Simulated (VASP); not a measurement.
# Eu (Im-3m) in VASP: a series of runs, part 2 of 2

VASP 6.6.1. Earlier steps stand in the parts before.

### Step 3. Electric field gradients, PBE, collinear spin, ferromagnetic start (volume scaled by 0.96)

INCAR reads:

```
SYSTEM = Eu
ALGO = Normal ; EDIFF = 1E-8
ENCUT = 520 ; GGA = PE
ISIF = 2 ; ISMEAR = -1
ISPIN = 2 ; LASPH = .TRUE.
LCHARG = .FALSE. ; LEFG = .TRUE.
LMAXMIX = 6 ; LORBIT = 11
LREAL = .FALSE. ; LWAVE = .FALSE.
MAGMOM = 7 ; NBANDS = 18
NELM = 150 ; PREC = Accurate
SIGMA = 0.05
```

KPOINTS reads:

```
k-points
0
G
  14 14 14
  0 0 0
```

POSCAR reads:

```
Eu
1.0
   -2.1624327475      2.1624327475      2.1624327475
    2.1624327475     -2.1624327475      2.1624327475
    2.1624327475      2.1624327475     -2.1624327475
Eu
1
Direct
    0.0000000000      0.0000000000      0.0000000000
```

Potentials or basis: VASP PAW PBE potentials, release 64 (Eu).

Launch:

```bash
$ cat potpaw_PBE.64/Eu/POTCAR > POTCAR
$ mpirun -np 1 vasp_std > vasp.out
```

OUTCAR:

```text
SYSTEM = Eu
   EDIFF = 1E-8
   ENCUT = 520
   GGA = PE
   ISIF = 2
   ISMEAR = -1
   ISPIN = 2
   LASPH = .TRUE.
   LORBIT = 11
   LREAL = .FALSE.
   NELM = 150
   PREC = Accurate

 ion  position               nearest neighbor table
   1  0.000  0.000  0.000-

  LATTYP: Found a body centered cubic cell.
 ALAT       =     4.3248654950

  Lattice vectors:

 A1 = (  -2.1624327475,   2.1624327475,   2.1624327475)
 A2 = (   2.1624327475,  -2.1624327475,   2.1624327475)
 A3 = (   2.1624327475,   2.1624327475,  -2.1624327475)

Analysis of symmetry for initial positions (statically):
=====================================================================
 Subroutine PRICEL returns:
 Original cell was already a primitive cell.

 Routine SETGRP: Setting up the symmetry group for a
 body centered cubic supercell.

 Subroutine GETGRP returns: Found 48 space group operations
 (whereof 48 operations were pure point group operations)
 out of a pool of 48 trial point group operations.

The static configuration has the point symmetry O_h .

Analysis of symmetry for dynamics (positions and initial velocities):
=====================================================================
 Subroutine PRICEL returns:
 Original cell was already a primitive cell.

 Routine SETGRP: Setting up the symmetry group for a
 body centered cubic supercell.

 Subroutine GETGRP returns: Found 48 space group operations
 (whereof 48 operations were pure point group operations)
 out of a pool of 48 trial point group operations.

The dynamic configuration has the point symmetry O_h .

Analysis of structural, dynamic, and magnetic symmetry:
=====================================================================
 Subroutine PRICEL returns:
 Original cell was already a primitive cell.

 Routine SETGRP: Setting up the symmetry group for a
 body centered cubic supercell.

 Subroutine GETGRP returns: Found 48 space group operations
 (whereof 48 operations were pure point group operations)
 out of a pool of 48 trial point group operations.

The overall configuration has the point symmetry O_h .

 Subroutine INISYM returns: Found 48 space group operations
 (whereof 48 operations are pure point group operations),
 and found     1 'primitive' translations

----------------------------------------------------------------------------------------

                                     Primitive cell

  volume of cell :      40.4471

  direct lattice vectors                    reciprocal lattice vectors
    -2.162432748  2.162432748  2.162432748     0.000000000  0.231221064  0.231221064
     2.162432748 -2.162432748  2.162432748     0.231221064  0.000000000  0.231221064
     2.162432748  2.162432748 -2.162432748     0.231221064  0.231221064  0.000000000

  length of vectors
     3.745443387  3.745443387  3.745443387     0.326995964  0.326995964  0.326995964

  position of ions in fractional coordinates (direct lattice)
     0.000000000  0.000000000  0.000000000

  ion indices of the primitive-cell ions
   primitive index   ion index
                 1           1

[... 93 lines left out ...]
  Fermi-wavevector in a.u.,A,eV,Ry     =   1.226296  2.317363 20.460456  1.503801
  Thomas-Fermi vector in A             =   2.361302
   LORBIT       =     11    0 simple, 1 ext, 2 COOP (PROOUT), +10 PAW based schemes
   GGA     = PE    functional components
   LHFCALC =     F    Hartree Fock is set to
   AEXX    =    0.0000 exact exchange contribution
   IVDW    =     0    specifies the selected vdW correction
   LEPSILON=     F    determine dielectric tensor
   LRPA    =     F    only Hartree local field effects (RPA)
 spin polarized calculation
  energy-cutoff  :      520.00
  volume of cell :       40.45
 maximum number of plane-waves:      1112
   NGX = 13   NGY = 13   NGZ = 13

 number of electron      17.0000003 magnetization       7.2354529

 Free energy of the ion-electron system (eV)
  ---------------------------------------------------
  ext. energy  EPLUGINS =         0.00000000
  ---------------------------------------------------
  free energy    TOTEN  =       -11.44241457 eV

  energy without entropy =      -11.43001938  energy(sigma->0) =      -11.43621697

 E-fermi :   2.2562     XC(G=0):  -8.9893

 val. band max:        2.2516605559   @ k =   0.3571   0.1429   0.1429
 cond. band min:       2.2764416870   @ k =   0.2857   0.2857   0.0000
 fundamental gap:      0.0247811311
 Fermi energy:         2.2562153901

 spin component 1

 k-point     1 :       0.0000    0.0000    0.0000
  band No.  band energies     occupation
      1     -39.3587      1.00000
      2     -17.8803      1.00000
      3     -17.8803      1.00000
      4     -17.8803      1.00000
      5      -2.1638      1.00000
      6       1.7194      0.99998
[... 493 lines left out ...]
     17       7.9701      0.00000
     18       9.6967      0.00000

 [... further k-points ...]

 spin component 2

 k-point     1 :       0.0000    0.0000    0.0000
  band No.  band energies     occupation
      1     -36.2459      1.00000
      2     -15.5594      1.00000
      3     -15.5594      1.00000
      4     -15.5594      1.00000
      5      -1.4118      1.00000
      6       5.1056      0.00000
[... 493 lines left out ...]
     17       9.3203      0.00000
     18      11.0265      0.00000

 [... further k-points ...]

------------------------ aborting loop because EDIFF is reached ----------------------------------------

  FORCE on cell =-STRESS in cart. coord.  units (eV):
  Direction    XX          YY          ZZ          XY          YZ          ZX
  --------------------------------------------------------------------------------------
  -------------------------------------------------------------------------------------
  Total        0.0831829      0.0831829      0.0831829      0.0000000      0.0000000      0.0000000
  in kB        3.2950121      3.2950121      3.2950121      0.0000000      0.0000000      0.0000000
  external PRESSURE =       3.2950121 kB  Pullay stress =       0.0000000 kB

 VOLUME and BASIS-vectors are now :
 -----------------------------------------------------------------------------
  energy-cutoff  :      520.00
  volume of cell :       40.45
      direct lattice vectors                 reciprocal lattice vectors
    -2.162432748  2.162432748  2.162432748     0.000000000  0.231221064  0.231221064
     2.162432748 -2.162432748  2.162432748     0.231221064  0.000000000  0.231221064
     2.162432748  2.162432748 -2.162432748     0.231221064  0.231221064  0.000000000

 POSITION                                       TOTAL-FORCE (eV/Angst)
 -----------------------------------------------------------------------------------
      0.00000      0.00000      0.00000        -0.000000     -0.000000      0.000000
 -----------------------------------------------------------------------------------
    total drift:                                0.000000     -0.000000      0.000000

  FREE ENERGIE OF THE ION-ELECTRON SYSTEM (eV)
  ---------------------------------------------------
  free  energy   TOTEN  =       -11.4424145713 eV

  energy  without entropy=      -11.4300193771  energy(sigma->0) =      -11.43621697

 Electric field gradients (V/A^2)
---------------------------------------------------------------------
 ion       V_xx      V_yy      V_zz      V_xy      V_xz      V_yz
---------------------------------------------------------------------
   1       0.000     0.000    -0.000     0.002     0.002     0.002
---------------------------------------------------------------------

 Electric field gradients after diagonalization (V/A^2)
 (convention: |V_zz| > |V_xx| > |V_yy|)
----------------------------------------------------------------------
 ion       V_xx      V_yy      V_zz     asymmetry (V_yy - V_xx)/ V_zz
----------------------------------------------------------------------
   1      -0.002    -0.002     0.003       0.000
----------------------------------------------------------------------

           NMR quadrupolar parameters

 Cq : quadrupolar parameter    Cq=e*Q*V_zz/h
 eta: asymmetry parameters     (V_yy - V_xx)/ V_zz
 Q  : nuclear electric quadrupole moment in mb (millibarn)
----------------------------------------------------------------------
 ion       Cq(MHz)       eta       Q (mb)
----------------------------------------------------------------------
   1       0.000       0.000       1.000
----------------------------------------------------------------------

 total charge

# of ion       s       p       d       f       tot
--------------------------------------------------
    1        2.087   5.708   0.311   6.632  14.739

 magnetization (x)

# of ion       s       p       d       f       tot
--------------------------------------------------
    1       -0.003  -0.095   0.125   6.629   6.657
```

OSZICAR:

```text
N       E                     dE             d eps       ncg     rms          rms(c)
DAV:   1     0.103897152811E+03    0.10390E+03   -0.66478E+03  9154   0.419E+03
DAV:   2     0.780853517071E+01   -0.96089E+02   -0.84619E+02  9392   0.278E+02
[... 13 lines left out ...]
DAV:  16    -0.114424143234E+02   -0.36943E-06   -0.51029E-06 12126   0.326E-02    0.126E-02
DAV:  17    -0.114424144442E+02   -0.12084E-06   -0.47456E-07 12522   0.648E-03    0.871E-03
DAV:  18    -0.114424145067E+02   -0.62465E-07   -0.12342E-07 12588   0.454E-03    0.264E-03
DAV:  19    -0.114424145555E+02   -0.48760E-07   -0.15098E-08  7782   0.199E-03    0.116E-03
DAV:  20    -0.114424145771E+02   -0.21616E-07   -0.34101E-09  5272   0.944E-04    0.566E-04
DAV:  21    -0.114424145713E+02    0.57853E-08   -0.16358E-09  4984   0.956E-04
   1 F= -.11442415E+02 E0= -.11436217E+02  d E =-.123952E-01  mag=     7.2355
```

stdout:

```text
POSCAR found type information on POSCAR Eu
 POSCAR found :  1 types and       1 ions
 scaLAPACK will be used
 LDA part: xc-table for (Slater+PW92), standard interpolation
 POSCAR, INCAR and KPOINTS ok, starting setup
 FFT: planning ... GRIDC
 FFT: planning ... GRID_SOFT
 FFT: planning ... GRID
 WAVECAR not read
 entering main loop
ion   1
```

Run time: 4.2 min. Hardware: 1 thread of Oxide Virtual Turin-like, shared host; peak memory 0.24 GiB.

Results:

* Free energy: -11.4424 eV
* Pressure: 0.3 GPa
* Net moment: 7.24 μB per cell
* Site moments: Eu +6.66 μB
* Valence electrons inside the program's atomic spheres: Eu 14.74

Caveat: without QUAD_EFG the Cq values of the log hold for a quadrupole moment of 1 mb, not for the nuclei; spin-orbit coupling is left out, which moves the levels of the heavy elements. The state reached can hang on the start; a lower one may exist.
